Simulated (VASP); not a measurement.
# SrTiO3 (I4/mcm) in VASP: relaxation of cell and atoms with PBE

Aim: the relaxation of cell and atoms of SrTiO3 with PBE.

Program: VASP 6.6.1. These are calculated values, not measurements. Logs are shortened: lines on timing, memory, paths and dates and some standing lists are left out, and cuts for length are marked.

**1. The cell of the first run**

It takes space group I4/mcm (No. 140, tetragonal). The conventional cell has a = 5.559 Å, b = 5.559 Å, c = 7.874 Å, α = 90.00°, β = 90.00°, γ = 90.00°. Sr (site symmetry -42m) has 12 O at 2.70 to 2.87 Å and 8 Ti at 3.41 Å within 3.6 Å. Ti (site symmetry 4/m) has 6 O at 1.97 Å within 2.6 Å. O (site symmetry 422) has 2 Ti at 1.97 Å within 2.6 Å. O (site symmetry m2m) has 2 Ti at 1.97 Å and 4 Sr at 2.70 to 2.87 Å and 8 O at 2.78 Å within 2.9 Å.

**2. Relaxation of cell and atoms, PBE**

Input file INCAR:

```
ALGO = Normal ; EDIFF = 1E-7
EDIFFG = -0.01 ; ENCUT = 600
GGA = PE ; IBRION = 2
ISIF = 3 ; ISMEAR = 0
LASPH = T ; LCHARG = F
LREAL = F ; LWAVE = F
NELM = 60 ; NSW = 100
PREC = Accurate ; SIGMA = 0.02
```

Input file KPOINTS:

```
k-points
0
Gamma
  8 8 8
```

Input file POSCAR:

```
SrTiO3
1.0
   -2.7797492264      2.7797492264      3.9371791772
    2.7797492264     -2.7797492264      3.9371791772
    2.7797492264      2.7797492264     -3.9371791772
Sr Ti O
2 2 6
Direct
    0.7500000000      0.2500000000      0.5000000000
    0.2500000000      0.7500000000      0.5000000000
    0.0000000000      0.0000000000      0.0000000000
    0.5000000000      0.5000000000      0.0000000000
    0.2500000000      0.2500000000      0.0000000000
    0.7500000000      0.7500000000      0.0000000000
    0.7349334454      0.2349334454      0.9698668908
    0.2349334454      0.2650665546      0.5000000000
    0.2650665546      0.7650665546      0.0301331092
    0.7650665546      0.7349334454      0.5000000000
```

Potentials or basis: VASP PAW PBE potentials, release 64 (Sr_sv, Ti_sv, O).

The run is started by

```console
$ cat potpaw_PBE.64/Sr_sv/POTCAR potpaw_PBE.64/Ti_sv/POTCAR potpaw_PBE.64/O/POTCAR > POTCAR
$ mpirun -np 1 vasp_std > vasp.out
```

OUTCAR:

```text
EDIFF = 1E-7
   EDIFFG = -0.01
   ENCUT = 600
   GGA = PE
   IBRION = 2
   ISIF = 3
   ISMEAR = 0
   LASPH = T
   LREAL = F
   NELM = 60
   NSW = 100
   PREC = Accurate

 ion  position               nearest neighbor table
   1  0.750  0.250  0.500-   7 2.70   8 2.70  10 2.70   9 2.70   5 2.78   6 2.78   6 2.78   5 2.78
                             8 2.87  10 2.87   9 2.87   7 2.87   4 3.41   3 3.41   4 3.41   4 3.41
   2  0.250  0.750  0.500-   9 2.70   8 2.70  10 2.70   7 2.70   5 2.78   6 2.78   5 2.78   6 2.78
                            10 2.87   8 2.87   7 2.87   9 2.87   4 3.41   3 3.41   4 3.41   3 3.41
   3  0.000  0.000  0.000-   5 1.97   6 1.97   8 1.97  10 1.97   9 1.97   7 1.97   1 3.41   2 3.41
                             1 3.41   1 3.41   2 3.41   2 3.41   1 3.41   2 3.41
   4  0.500  0.500  0.000-   5 1.97   6 1.97  10 1.97   8 1.97   7 1.97   9 1.97   1 3.41   2 3.41
                             2 3.41   1 3.41   2 3.41   1 3.41   2 3.41   1 3.41
   5  0.250  0.250  0.000-   3 1.97   4 1.97   1 2.78   2 2.78   2 2.78   1 2.78
   6  0.750  0.750  0.000-   3 1.97   4 1.97   1 2.78   2 2.78   1 2.78   2 2.78
   7  0.735  0.235  0.970-   3 1.97   4 1.97   1 2.70   2 2.70   2 2.87   1 2.87
   8  0.235  0.265  0.500-   4 1.97   3 1.97   1 2.70   2 2.70   1 2.87   2 2.87
   9  0.265  0.765  0.030-   3 1.97   4 1.97   2 2.70   1 2.70   1 2.87   2 2.87
  10  0.765  0.735  0.500-   3 1.97   4 1.97   1 2.70   2 2.70   1 2.87   2 2.87

  LATTYP: Found a body centered tetragonal cell.
 ALAT       =     5.5594984528
 C/A-ratio  =     1.4163792690

  Lattice vectors:

 A1 = (  -2.7797492264,   2.7797492264,   3.9371791772)
 A2 = (   2.7797492264,  -2.7797492264,   3.9371791772)
 A3 = (   2.7797492264,   2.7797492264,  -3.9371791772)

Analysis of symmetry for initial positions (statically):
=====================================================================
 Subroutine PRICEL returns:
 Original cell was already a primitive cell.

 Routine SETGRP: Setting up the symmetry group for a
 body centered tetragonal supercell.

 Subroutine GETGRP returns: Found 16 space group operations
 (whereof  8 operations were pure point group operations)
 out of a pool of 16 trial point group operations.

The static configuration has the point symmetry C_4h.
 The point group associated with its full space group is D_4h.

Analysis of symmetry for dynamics (positions and initial velocities):
=====================================================================
 Subroutine PRICEL returns:
 Original cell was already a primitive cell.

 Routine SETGRP: Setting up the symmetry group for a
[... 148 lines left out ...]
   GGA     = PE    functional components
   LHFCALC =     F    Hartree Fock is set to
   AEXX    =    0.0000 exact exchange contribution
   IVDW    =     0    specifies the selected vdW correction
   LEPSILON=     F    determine dielectric tensor
   LRPA    =     F    only Hartree local field effects (RPA)
 conjugate gradient relaxation of ions
 non-spin polarized calculation
 Gauss-broadening in eV      SIGMA  =   0.02
  energy-cutoff  :      600.00
  volume of cell :      121.69
 maximum number of plane-waves:      4088
 NGX is ok and might be reduce to    48

--------------------------------------- Ionic step        1  -------------------------------------------

 number of electron      79.9999993 magnetization

 Free energy of the ion-electron system (eV)
  ---------------------------------------------------
  ext. energy  EPLUGINS =         0.00000000
  ---------------------------------------------------
  free energy    TOTEN  =       -80.22397409 eV

  energy without entropy =      -80.22397409  energy(sigma->0) =      -80.22397409

------------------------ aborting loop because EDIFF is reached ----------------------------------------

  FORCE on cell =-STRESS in cart. coord.  units (eV):
  Direction    XX          YY          ZZ          XY          YZ          ZX
  --------------------------------------------------------------------------------------
  -------------------------------------------------------------------------------------
  Total        0.5029353      0.5029353      0.6207821      0.0000000      0.0000000      0.0000000
  in kB        6.6216518      6.6216518      8.1732228      0.0000000      0.0000000      0.0000000
  external PRESSURE =       7.1388421 kB  Pullay stress =       0.0000000 kB
[... 113 lines left out ...]
  FREE ENERGIE OF THE ION-ELECTRON SYSTEM (eV)
  ---------------------------------------------------
  free  energy   TOTEN  =       -80.2251975933 eV

  energy  without entropy=      -80.2251975933  energy(sigma->0) =      -80.22519759

[... ionic steps 4 to 13 ...]

--------------------------------------- Ionic step       14  -------------------------------------------

 number of electron      80.0000013 magnetization

------------------------ aborting loop because EDIFF is reached ----------------------------------------
[... 83 lines left out ...]
--------------------------------------- Ionic step       16  -------------------------------------------

 number of electron      80.0000013 magnetization

 Free energy of the ion-electron system (eV)
  ---------------------------------------------------
  ext. energy  EPLUGINS =         0.00000000
  ---------------------------------------------------
  free energy    TOTEN  =       -80.22668628 eV

  energy without entropy =      -80.22668628  energy(sigma->0) =      -80.22668628

 E-fermi :   4.0861     XC(G=0): -11.1390

 val. band max:        3.8761119661   @ k =  -0.1250   0.1250   0.0000
 cond. band min:       5.7602985936   @ k =   0.0000   0.0000   0.0000
 fundamental gap:      1.8841866275
 Fermi energy:         4.0860541884

 k-point     1 :       0.0000    0.0000    0.0000
  band No.  band energies     occupation
      1     -52.6552      2.00000
      2     -52.6513      2.00000
      3     -28.9396      2.00000
      4     -28.9385      2.00000
      5     -28.9385      2.00000
      6     -28.8841      2.00000
[... 1213 lines left out ...]
     47       9.2274      0.00000
     48       9.2274      0.00000

 [... further k-points ...]

------------------------ aborting loop because EDIFF is reached ----------------------------------------

  FORCE on cell =-STRESS in cart. coord.  units (eV):
  Direction    XX          YY          ZZ          XY          YZ          ZX
  --------------------------------------------------------------------------------------
  -------------------------------------------------------------------------------------
  Total        0.0292094      0.0292094     -0.0171208      0.0000000      0.0000000      0.0000000
  in kB        0.3832196      0.3832196     -0.2246202      0.0000000      0.0000000      0.0000000
  external PRESSURE =       0.1806064 kB  Pullay stress =       0.0000000 kB
[... 25 lines left out ...]
  FREE ENERGIE OF THE ION-ELECTRON SYSTEM (eV)
  ---------------------------------------------------
  free  energy   TOTEN  =       -80.2266862836 eV

  energy  without entropy=      -80.2266862836  energy(sigma->0) =      -80.22668628

 reached required accuracy - stopping structural energy minimisation
```

OSZICAR:

```text
N       E                     dE             d eps       ncg     rms          rms(c)
DAV:   1     0.107335427880E+04    0.10734E+04   -0.44150E+04  5664   0.201E+03
DAV:   2     0.701332123391E+02   -0.10032E+04   -0.95685E+03  6216   0.560E+02
DAV:   3    -0.925369748199E+02   -0.16267E+03   -0.15831E+03  7392   0.205E+02
DAV:   4    -0.100681187604E+03   -0.81442E+01   -0.81284E+01  8344   0.470E+01
[... 153 lines left out ...]
DAV:   6    -0.802266822834E+02   -0.14773E-04   -0.63490E-05  9720   0.298E-02    0.310E-02
DAV:   7    -0.802266868152E+02   -0.45318E-05   -0.16806E-05  8352   0.208E-02    0.914E-03
DAV:   8    -0.802266868134E+02    0.17708E-08   -0.28044E-06  8384   0.759E-03    0.349E-03
DAV:   9    -0.802266862927E+02    0.52074E-06   -0.74448E-07  7280   0.470E-03    0.951E-04
DAV:  10    -0.802266862836E+02    0.90358E-08   -0.12624E-07  4008   0.189E-03
  16 F= -.80226686E+02 E0= -.80226686E+02  d E =-.696366E-04
```

CONTCAR:

```text
SrTiO3
   1.00000000000000
    -2.7803596516326419    2.7803596516326419    3.9493344356242046
     2.7803596516326419   -2.7803596516326419    3.9493344356242046
     2.7803596516326419    2.7803596516326419   -3.9493344356242046
  Sr              Ti              O
     2     2     6
Direct
     0.7500000000000000    0.2500000000000000    0.5000000000000000
     0.2500000000000000    0.7500000000000000    0.5000000000000000
     0.0000000000000000    0.0000000000000000    0.0000000000000000
     0.5000000000000000    0.5000000000000000    0.0000000000000000
     0.2500000000000000    0.2500000000000000    0.0000000000000000
     0.7500000000000000    0.7500000000000000    0.0000000000000000
     0.7295917023674583    0.2295917023674583    0.9591834047349096
     0.2295917023674583    0.2704082976325416    0.5000000000000000
     0.2704082976325416    0.7704082976325417    0.0408165952650905
     0.7704082976325417    0.7295917023674583    0.5000000000000000

  0.00000000E+00  0.00000000E+00  0.00000000E+00
  0.00000000E+00  0.00000000E+00  0.00000000E+00
  0.00000000E+00  0.00000000E+00  0.00000000E+00
  0.00000000E+00  0.00000000E+00  0.00000000E+00
  0.00000000E+00  0.00000000E+00  0.00000000E+00
  0.00000000E+00  0.00000000E+00  0.00000000E+00
  0.00000000E+00  0.00000000E+00  0.00000000E+00
  0.00000000E+00  0.00000000E+00  0.00000000E+00
  0.00000000E+00  0.00000000E+00  0.00000000E+00
  0.00000000E+00  0.00000000E+00  0.00000000E+00
```

It took 2.7 h on 1 thread of Oxide Virtual Turin-like, shared host; peak memory 0.55 GiB.

What came out:

```yaml
Free_energy: -80.2267 eV
Relaxed_volume: 12.21 Å³/atom
Relaxed_cell: a = 5.573 Å, b = 5.573 Å, c = 5.573 Å, α = 120.15°, β = 120.15°, γ = 89.75°
Space_group_after_relaxing_to_0.1_Å: I4/mcm (No. 140)
Energy_gained_by_relaxing: 0.3 meV/atom
Ionic_steps: 16
Pressure_after_relaxing: 0.0 GPa
Band_gap_on_the_k_mesh: 1.88 eV
```

The path:
```csv
step,energy change (eV),largest force (eV/Å),pressure (GPa),volume (Å³)
1,0.0000,0.0157,0.71,121.69
2,-0.0004,0.0129,-0.60,122.65
3,-0.0012,0.0141,-0.02,122.22
4,-0.0012,0.0142,-0.01,122.21
5,-0.0013,0.0142,0.00,122.21
6,-0.0013,0.0148,0.01,122.20
7,-0.0014,0.0156,0.02,122.19
8,-0.0014,0.0154,0.01,122.19
9,-0.0014,0.0151,0.01,122.19
10,-0.0015,0.0151,0.01,122.19
11,-0.0016,0.0146,0.00,122.20
12,-0.0018,0.0134,-0.02,122.20
13,-0.0022,0.0104,-0.06,122.22
14,-0.0026,0.0018,-0.15,122.24
15,-0.0022,0.0018,0.46,121.79
16,-0.0027,0.0010,0.02,122.12
```

Final structure:
```
Sr Ti O
1.0
    -2.78036    2.78036    3.94933
     2.78036   -2.78036    3.94933
     2.78036    2.78036   -3.94933
Sr Ti O
2 2 6
Cartesian
  0.0000 2.7804 1.9747
  2.7804 0.0000 1.9747
  0.0000 0.0000 0.0000
  0.0000 0.0000 3.9493
  0.0000 0.0000 1.9747
  0.0000 0.0000 5.9240
  1.2767 4.0571 0.0000
  1.5037 1.2767 0.0000
  1.5037 -1.2767 3.9493
  1.2767 1.5037 3.9493
```

Levels at points of the mesh, in eV from the valence-band top:
| k point | band 37 | band 38 | band 39 | band 40 | band 41 | band 42 | band 43 | band 44 |
| --- | --- | --- | --- | --- | --- | --- | --- | --- |
| (0.00, 0.00, 0.00) | -0.32 | -0.09 | 0.00 | 0.00 | 1.88 | 1.88 | 1.90 | 3.97 |
| (0.50, 0.00, 0.00) | -0.76 | -0.76 | -0.56 | -0.56 | 3.27 | 3.27 | 3.31 | 3.31 |
| (0.50, 0.50, 0.00) | -1.39 | -0.69 | -0.68 | -0.05 | 2.01 | 3.62 | 3.64 | 3.65 |
| (0.50, 0.50, 0.50) | -1.46 | -0.64 | -0.64 | -0.07 | 2.04 | 3.59 | 3.59 | 3.76 |

A k mesh can miss the band edges. Zero-point motion and thermal expansion aren't in these numbers.
